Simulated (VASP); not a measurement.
# PbS (P-6m2) in VASP: a series of runs

Aim: see how the results for PbS move with the level of theory and the settings. Levels: PBE+D4, PBE. Tasks: relaxation of cell and atoms, single point.

Everything below comes from runs of VASP 6.6.1. Logs are shortened: lines on timing, memory, paths and dates and some standing lists are left out, and cuts for length are marked.

### 1 The cell of the first run

Symmetry: P-6m2, No. 187, hexagonal system. Conventional cell: a = 4.090 Å, b = 4.090 Å, c = 3.788 Å, α = 90.00°, β = 90.00°, γ = 120.00°. Within 4.0 Å of Pb (site symmetry -6m2) lie 6 S at 3.03 Å and 2 Pb at 3.79 Å. Within 4.0 Å of S (site symmetry -6m2) lie 6 Pb at 3.03 Å and 2 S at 3.79 Å.

### 2 Relaxation of cell and atoms, PBE+D4

Input file INCAR:

```
SYSTEM = PbS
  PREC = Accurate
  ENCUT = 600
  EDIFF = 1E-6
  ISMEAR = -1
  SIGMA = 0.05
  LREAL = .False.
  LASPH = .True.
  NELM = 100
  ALGO = Normal
  ISIF = 3
  LWAVE = .False.
  LCHARG = .False.
  GGA = PE
  IVDW = 13
  IBRION = 2
  NSW = 60
  EDIFFG = -0.01
```

Input file KPOINTS:

```
regular mesh
0
Gamma
  8 8 7
  0 0 0
```

Input file POSCAR:

```
PbS
1.0
    4.0896976867      0.0000000000      0.0000000000
   -2.0448488433      3.5417820905      0.0000000000
    0.0000000000      0.0000000000      3.7881670000
Pb S
1 1
Direct
    0.0000000000      0.0000000000      0.0000000000
    0.6666666667      0.3333333333      0.5000000000
```

Potentials or basis: VASP PAW PBE potentials, release 64 (Pb_d, S).

Launch:

```
$ cat potpaw_PBE.64/Pb_d/POTCAR potpaw_PBE.64/S/POTCAR > POTCAR
$ mpirun -np 1 vasp_std > vasp.out
```

OUTCAR:

```text
SYSTEM = PbS
   PREC = Accurate
   ENCUT = 600
   EDIFF = 1E-6
   ISMEAR = -1
   LREAL = .False.
   LASPH = .True.
   NELM = 100
   ISIF = 3
   GGA = PE
   IVDW = 13
   IBRION = 2
   NSW = 60
   EDIFFG = -0.01

 ion  position               nearest neighbor table
   1  0.000  0.000  0.000-   2 3.03   2 3.03   2 3.03   2 3.03   2 3.03   2 3.03
   2  0.667  0.333  0.500-   1 3.03   1 3.03   1 3.03   1 3.03   1 3.03   1 3.03

  LATTYP: Found a hexagonal cell.
 ALAT       =     4.0896976867
 C/A-ratio  =     0.9262706660

  Lattice vectors:

 A1 = (   4.0896976867,   0.0000000000,   0.0000000000)
 A2 = (  -2.0448488433,   3.5417820905,   0.0000000000)
 A3 = (   0.0000000000,   0.0000000000,   3.7881670000)

Analysis of symmetry for initial positions (statically):
=====================================================================
 Subroutine PRICEL returns:
 Original cell was already a primitive cell.

 Routine SETGRP: Setting up the symmetry group for a
 hexagonal supercell.

 Subroutine GETGRP returns: Found 12 space group operations
 (whereof 12 operations were pure point group operations)
 out of a pool of 24 trial point group operations.

The static configuration has the point symmetry D_3h.

Analysis of symmetry for dynamics (positions and initial velocities):
=====================================================================
 Subroutine PRICEL returns:
 Original cell was already a primitive cell.

 Routine SETGRP: Setting up the symmetry group for a
 hexagonal supercell.

 Subroutine GETGRP returns: Found 12 space group operations
 (whereof 12 operations were pure point group operations)
 out of a pool of 24 trial point group operations.

The dynamic configuration has the point symmetry D_3h.

 Subroutine INISYM returns: Found 12 space group operations
 (whereof 12 operations are pure point group operations),
 and found     1 'primitive' translations

----------------------------------------------------------------------------------------

                                     Primitive cell

  volume of cell :      54.8709

  direct lattice vectors                    reciprocal lattice vectors
     4.089697687  0.000000000  0.000000000     0.244516851  0.141171870  0.000000000
    -2.044848843  3.541782090  0.000000000     0.000000000  0.282343740  0.000000000
     0.000000000  0.000000000  3.788167000     0.000000000  0.000000000  0.263979914

  length of vectors
     4.089697687  4.089697687  3.788167000     0.282343740  0.282343740  0.263979914

  position of ions in fractional coordinates (direct lattice)
     0.000000000  0.000000000  0.000000000
     0.666666667  0.333333333  0.500000000

  ion indices of the primitive-cell ions
   primitive index   ion index
                 1           1
                 2           2

----------------------------------------------------------------------------------------

 KPOINTS: regular mesh
[... 72 lines left out ...]
   IBRION =      2    ionic relax: 0-MD 1-quasi-New 2-CG
   NFREE  =      1    steps in history (QN), initial steepest desc. (CG)
   ISIF   =      3    stress and relaxation
   ISYM   =      2    0-nonsym 1-usesym 2-fastsym
   POTIM  = 0.5000    time-step for ionic-motion
   TEBEG  =    0.0;   TEEND  =   0.0 temperature during run
   PSTRESS=    0.0 pullay stress
   NELECT =      20.0000    total number of electrons
   NUPDOWN=      -1.0000    fix difference up-down
   EMIN   =  10.00;   EMAX   =-10.00  energy-range for DOS
   EFERMI =   0.00;   METHOD = LEGACY
   ISMEAR =    -1;   SIGMA  =   0.05  broadening in eV -4-tet -1-fermi 0-gaus
   EFERMI_NEDOS =   21; number of points for ismear=-14 and -15
   IALGO  =     38    algorithm
   IMIX   =      4    mixing-type and parameters
     AMIX     =   0.40;   BMIX     =  1.00
     AMIX_MAG =   1.60;   BMIX_MAG =  1.00
  volume/ion in A,a.u.               =      27.44       185.14
  Fermi-wavevector in a.u.,A,eV,Ry     =   1.169421  2.209885 18.606576  1.367545
  Thomas-Fermi vector in A             =   2.305894
   LORBIT       =      0    0 simple, 1 ext, 2 COOP (PROOUT), +10 PAW based schemes
   GGA     = PE    functional components
   LHFCALC =     F    Hartree Fock is set to
   AEXX    =    0.0000 exact exchange contribution
   IVDW    =    13    specifies the selected vdW correction
   LEPSILON=     F    determine dielectric tensor
   LRPA    =     F    only Hartree local field effects (RPA)
 conjugate gradient relaxation of ions
 non-spin polarized calculation
  energy-cutoff  :      600.00
  volume of cell :       54.87
 maximum number of plane-waves:      1845
 NGX is ok and might be reduce to    36
   NGX = 17   NGY = 17   NGZ = 15

--------------------------------------- Ionic step        1  -------------------------------------------

 number of electron      20.0000002 magnetization

 Free energy of the ion-electron system (eV)
  ---------------------------------------------------
  ext. energy  EPLUGINS =         0.00000000
  ---------------------------------------------------
  free energy    TOTEN  =        -8.52343191 eV

  energy without entropy =       -8.52214110  energy(sigma->0) =       -8.52278650

------------------------ aborting loop because EDIFF is reached ----------------------------------------

  DFT-D4 for vdW energy calculation

  Edisp (eV):   -0.72092
[... 151 lines left out ...]
--------------------------------------- Ionic step        5  -------------------------------------------

 number of electron      20.0000001 magnetization

 Free energy of the ion-electron system (eV)
  ---------------------------------------------------
  ext. energy  EPLUGINS =         0.00000000
  ---------------------------------------------------
  free energy    TOTEN  =        -8.50847881 eV

  energy without entropy =       -8.50577450  energy(sigma->0) =       -8.50712666

 E-fermi :   5.5902     XC(G=0):  -9.6449

 val. band max:        5.4546253232   @ k =   0.0000   0.0000   0.4286
 cond. band min:       5.6147977484   @ k =   0.3750   0.2500   0.0000
 fundamental gap:      0.1601724253
 Fermi energy:         5.5901981644

 k-point     1 :       0.0000    0.0000    0.0000
  band No.  band energies     occupation
      1     -11.2464      2.00000
      2     -11.2280      2.00000
      3     -11.2280      2.00000
      4     -11.1144      2.00000
      5     -11.1144      2.00000
      6      -7.7873      2.00000
      7      -0.6978      2.00000
      8       3.2458      2.00000
      9       3.9295      2.00000
     10       3.9295      2.00000
     11       9.2520      0.00000
     12       9.2520      0.00000
     13      10.8041      0.00000
     14      12.3861      0.00000
[... 377 lines left out ...]
      1     -11.2536      2.00000
      2     -11.2102      2.00000
      3     -11.1602      2.00000
      4     -11.1536      2.00000
      5     -11.1271      2.00000
      6      -6.3745      2.00000
      7      -2.2440      2.00000
      8       1.6262      2.00000
      9       3.6192      2.00000
     10       3.8981      2.00000
     11       7.1434      0.00000
     12       9.1373      0.00000
     13      10.1148      0.00000
     14      13.0258      0.00000

 [... further k-points ...]

------------------------ aborting loop because EDIFF is reached ----------------------------------------

  DFT-D4 for vdW energy calculation

  Edisp (eV):   -0.75000
[... 25 lines left out ...]
  FREE ENERGIE OF THE ION-ELECTRON SYSTEM (eV)
  ---------------------------------------------------
  free  energy   TOTEN  =        -9.2584803206 eV

  energy  without entropy=       -9.2557760094  energy(sigma->0) =       -9.25712817

 reached required accuracy - stopping structural energy minimisation
```

Wall time 85 s (1 thread of Intel Xeon Platinum 8488C (Sapphire Rapids), shared host); peak memory 0.22 GiB.

Results:

| Quantity | Value |
| --- | --- |
| Free energy | -9.2585 eV |
| Relaxed volume | 26.28 Å³/atom |
| Relaxed cell | a = 4.011 Å, b = 4.011 Å, c = 3.772 Å, α = 90.00°, β = 90.00°, γ = 120.00° |
| Space group after relaxing (to 0.05 Å) | P-6m2 (No. 187) |
| Energy gained by relaxing | 7.1 meV/atom |
| Ionic steps | 5 |
| Pressure after relaxing | 0.0 GPa |
| Dispersion energy per atom | -0.375 eV |

The path:
| step | energy change (eV) | largest force (eV/Å) | pressure (GPa) | volume (Å³) |
| --- | --- | --- | --- | --- |
| 1 | 0.0000 | 0.0000 | -1.87 | 54.87 |
| 2 | -0.0124 | 0.0000 | 0.40 | 52.37 |
| 3 | -0.0128 | 0.0000 | 0.02 | 52.75 |
| 4 | -0.0138 | 0.0000 | 0.00 | 52.66 |
| 5 | -0.0141 | 0.0000 | -0.02 | 52.57 |

Final structure:
```cif
data_structure
_symmetry_space_group_name_H-M 'P 1'
_symmetry_Int_Tables_number 1
_cell_length_a 4.0114
_cell_length_b 4.0114
_cell_length_c 3.7723
_cell_angle_alpha 90.000
_cell_angle_beta 90.000
_cell_angle_gamma 120.000
_cell_volume 52.57
loop_
_atom_site_label
_atom_site_type_symbol
_atom_site_fract_x
_atom_site_fract_y
_atom_site_fract_z
_atom_site_occupancy
Pb1 Pb 0.00000 0.00000 0.00000 1
S1 S 0.66667 0.33333 0.50000 1
```

Levels at points of the mesh, in eV from the Fermi level:
```csv
k point,band 7,band 8,band 9,band 10,band 11,band 12,band 13,band 14
"(0.00, 0.00, 0.00)",-6.29,-2.34,-1.66,-1.66,3.66,3.66,5.21,6.80
"(0.50, 0.00, 0.00)",-8.50,-2.74,-1.78,-1.27,1.96,3.96,5.38,5.54
```

Caveat: spin-orbit coupling is left out, which moves the levels of the heavy elements; pairwise dispersion overbinds metals, which lowers pressure and volume.

### 3 Single point, PBE (volume scaled by 0.94)

Input file INCAR:

```
PREC = Accurate
ENCUT = 520
EDIFF = 1E-6
ISMEAR = -1
SIGMA = 0.05
LREAL = F
LASPH = T
NELM = 80
ALGO = Normal
ISIF = 2
LWAVE = F
LCHARG = F
GGA = PE
NBANDS = 17
```

Input file KPOINTS:

```
regular mesh
0
Gamma
  8 8 7
```

Input file POSCAR:

```
PbS
1.0
    4.0062110427      0.0000000000      0.0000000000
   -2.0031055213      3.4694805360      0.0000000000
    0.0000000000      0.0000000000      3.7108357707
Pb S
1 1
Direct
    0.0000000000      0.0000000000      0.0000000000
    0.6666666667      0.3333333333      0.5000000000
```

Potentials or basis: VASP PAW PBE potentials, release 64 (Pb_d, S).

Launch:

```
$ cat potpaw_PBE.64/Pb_d/POTCAR potpaw_PBE.64/S/POTCAR > POTCAR
$ mpirun -np 1 vasp_std > vasp.out
```

It took 18 s on 1 thread of Intel Xeon 6975P-C (Granite Rapids), shared host; peak memory 0.18 GiB.

Results (log left out):

* Free energy: -8.4893 eV
* Pressure: 3.3 GPa
* Band gap on the k mesh: zero (band 10 reaches 5.89 eV, above the bottom of band 11 at 5.84 eV)

Stress tensor (GPa, compression positive):
```
2.89 0.00 0.00
0.00 2.89 0.00
0.00 0.00 4.26
```

Levels at points of the mesh, in eV from the Fermi level:
```csv
k point,band 7,band 8,band 9,band 10,band 11,band 12,band 13,band 14
"(0.00, 0.00, 0.00)",-6.22,-2.31,-1.80,-1.80,3.58,3.58,5.20,6.98
"(0.50, 0.00, 0.00)",-8.63,-2.90,-1.79,-1.25,2.10,4.11,5.39,5.66
```

Caveat: the cell differs from its parent crystal (volume scaled by 0.94); spin-orbit coupling is left out, which moves the levels of the heavy elements.

### 4 Single point, PBE (volume scaled by 0.96)

Input file INCAR:

```
SYSTEM = PbS
PREC = Accurate ; ENCUT = 520
EDIFF = 1E-6 ; ISMEAR = -1
SIGMA = 0.05 ; LREAL = .FALSE.
LASPH = .TRUE. ; NELM = 80
ALGO = Normal ; ISIF = 2
LWAVE = .FALSE. ; LCHARG = .TRUE.
GGA = PE ; LELF = .TRUE.
LVHAR = .TRUE. ; NBANDS = 17
```

Input file KPOINTS:

```
regular mesh
0
G
  8 8 7
  0 0 0
```

Input file POSCAR:

```
PbS
1.0
    4.0344247261      0.0000000000      0.0000000000
   -2.0172123630      3.4939143025      0.0000000000
    0.0000000000      0.0000000000      3.7369692780
Pb S
1 1
Direct
    0.0000000000      0.0000000000      0.0000000000
    0.6666666667      0.3333333333      0.5000000000
```

Potentials or basis: VASP PAW PBE potentials, release 64 (Pb_d, S).

Launch:

```
$ cat potpaw_PBE.64/Pb_d/POTCAR potpaw_PBE.64/S/POTCAR > POTCAR
$ mpirun -np 1 vasp_std > vasp.out
```

OUTCAR:

```text
SYSTEM = PbS
   PREC = Accurate
   ENCUT = 520
   EDIFF = 1E-6
   ISMEAR = -1
   LREAL = .FALSE.
   LASPH = .TRUE.
   NELM = 80
   ISIF = 2
   GGA = PE

 ion  position               nearest neighbor table
   1  0.000  0.000  0.000-   2 2.99   2 2.99   2 2.99   2 2.99   2 2.99   2 2.99
   2  0.667  0.333  0.500-   1 2.99   1 2.99   1 2.99   1 2.99   1 2.99   1 2.99

  LATTYP: Found a hexagonal cell.
 ALAT       =     4.0344247261
 C/A-ratio  =     0.9262706660

  Lattice vectors:

 A1 = (   4.0344247261,   0.0000000000,   0.0000000000)
 A2 = (  -2.0172123630,   3.4939143025,   0.0000000000)
 A3 = (   0.0000000000,   0.0000000000,   3.7369692780)

Analysis of symmetry for initial positions (statically):
=====================================================================
 Subroutine PRICEL returns:
 Original cell was already a primitive cell.

 Routine SETGRP: Setting up the symmetry group for a
[... 155 lines left out ...]
 NGX is ok and might be reduce to    30
   NGX = 15   NGY = 15   NGZ = 13

 number of electron      20.0000002 magnetization

 Free energy of the ion-electron system (eV)
  ---------------------------------------------------
  ext. energy  EPLUGINS =         0.00000000
  ---------------------------------------------------
  free energy    TOTEN  =        -8.50844893 eV

  energy without entropy =       -8.50592633  energy(sigma->0) =       -8.50718763

 E-fermi :   5.6065     XC(G=0):  -9.6293

 val. band max:        5.3768293215   @ k =   0.0000   0.0000   0.4286
 cond. band min:       5.6123703491   @ k =   0.3750   0.2500   0.0000
 fundamental gap:      0.2355410276
 Fermi energy:         5.6065306109

 k-point     1 :       0.0000    0.0000    0.0000
  band No.  band energies     occupation
      1     -11.2702      2.00000
      2     -11.2398      2.00000
      3     -11.2398      2.00000
      4     -11.1309      2.00000
      5     -11.1309      2.00000
      6      -7.8055      2.00000
[... 457 lines left out ...]
      4     -11.1706      2.00000
      5     -11.1462      2.00000
      6      -6.3932      2.00000
[... 9 lines left out ...]
     16      16.1025      0.00000
     17      17.9175      0.00000

 [... further k-points ...]
[... 5 lines left out ...]
  --------------------------------------------------------------------------------------
  -------------------------------------------------------------------------------------
  Total        0.6038593      0.6038593      0.8861667      0.0000000      0.0000000     -0.0000000
  in kB       18.3667758     18.3667758     26.9533420      0.0000000      0.0000000     -0.0000000
  external PRESSURE =      21.2289645 kB  Pullay stress =       0.0000000 kB

 VOLUME and BASIS-vectors are now :
 -----------------------------------------------------------------------------
  energy-cutoff  :      520.00
  volume of cell :       52.68
      direct lattice vectors                 reciprocal lattice vectors
     4.034424726  0.000000000  0.000000000     0.247866813  0.143105971  0.000000000
    -2.017212363  3.493914302  0.000000000     0.000000000  0.286211943  0.000000000
     0.000000000  0.000000000  3.736969278     0.000000000  0.000000000  0.267596527

 POSITION                                       TOTAL-FORCE (eV/Angst)
 -----------------------------------------------------------------------------------
      0.00000      0.00000      0.00000        -0.000000      0.000000      0.000000
      2.01721      1.16464      1.86848         0.000000      0.000000      0.000000
 -----------------------------------------------------------------------------------
    total drift:                               -0.000000      0.000000      0.000000

  FREE ENERGIE OF THE ION-ELECTRON SYSTEM (eV)
  ---------------------------------------------------
  free  energy   TOTEN  =        -8.5084489252 eV

  energy  without entropy=       -8.5059263340  energy(sigma->0) =       -8.50718763
```

Wall time 22 s (1 thread of Intel Xeon 6975P-C (Granite Rapids), shared host); peak memory 0.18 GiB.

Results:

- Free energy: -8.5084 eV
- Pressure: 2.1 GPa

Caveat: the cell differs from its parent crystal (volume scaled by 0.96); spin-orbit coupling is left out, which moves the levels of the heavy elements.

### 5 Summary

```tsv
task	level	cell	cutoff (eV)	pressure (GPa)
relaxation of cell and atoms	PBE+D4	relaxed from a = 4.090, b = 4.090, c = 3.788 Å, angles 90.0, 90.0, 120.0°, 2 atoms	600	0.0
single point	PBE	a = 4.006, b = 4.006, c = 3.711 Å, angles 90.0, 90.0, 120.0°, 2 atoms	520	3.3
single point	PBE	a = 4.034, b = 4.034, c = 3.737 Å, angles 90.0, 90.0, 120.0°, 2 atoms	520	2.1
```

Alike in all rows: potentials or basis VASP PAW PBE potentials, release 64 (Pb_d, S); no spin polarisation; k mesh 8 × 8 × 7; smearing fermi-dirac 0.05 eV.

Caveats: spin-orbit coupling is left out, which moves the levels of the heavy elements; pairwise dispersion overbinds metals, which lowers pressure and volume (some runs).

Absolute energies hang on the potentials; compare differences alone.
